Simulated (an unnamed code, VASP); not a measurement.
## One calculation of LiH2, two programs

```
Li H
1.0
     0.00000    3.14009    3.97008
     2.61011    0.00000    3.97008
     2.61011    3.14009    0.00000
Li H
2 4
Cartesian
  2.6101 3.1401 3.9701
  3.9152 4.7101 5.9551
  0.6525 2.3551 2.9776
  0.6525 0.7850 0.9925
  1.9576 2.3551 0.9925
  1.9576 0.7850 2.9776
```

Alike in both runs: task relaxation of cell and atoms; functional PBE; k mesh 6 × 6 × 6; occupations gaussian, width 0.1 eV; no spin polarisation.

|  | VASP | unnamed code |
| --- | --- | --- |
| version | VASP 6.6.1 | unnamed code |
| potentials or method | VASP PAW PBE potentials, release 64 (Li_sv, H_h) | scalar-relativistic, plane waves, PAW |
| plane-wave cutoff (eV) | 1230 | 420 |
| valence electrons in the cell | 10 | 10 |

The unnamed code gave:

* gap on the k mesh at the Fermi level, each at its own relaxed structure (eV): none
* relaxed volume (Å³/atom): 6.84
* relaxed length of the cell vector where the two differ most in proportion (Å): 5.721

Estimate VASP's values.

gap on the k mesh at the Fermi level, each at its own relaxed structure (eV): none; relaxed volume (Å³/atom): 6.81; relaxed length of the cell vector where the two differ most in proportion (Å): 5.289.

A gap of «none» marks a metal or a gap that the smearing closes. One of these differences is far larger than is usual between the two programs; its cause wasn't traced.

Noted on VASP's run: the volume moved by over 15 %.

Time and hardware:

|  | VASP | unnamed code |
| --- | --- | --- |
| wall time | not given | 39 s |
| run on | 1 core | 1 thread |
| processor | Intel Xeon Platinum 8259CL (Skylake/Cascade Lake) | Arm Neoverse V1 |
| launch command | `mpirun -np 1 vasp_std > vasp.out` | `dft run input.yaml --threads 1 --pin off --max-ram 2048MiB --backend cpu --events-out ev --progress --plain --runs-dir out` |

Each time is that of a single run on a shared host, so it is rough. The unnamed code's time covers its whole relaxation, of 20 steps. The unnamed code was a development build. These times show the scale of the cost.
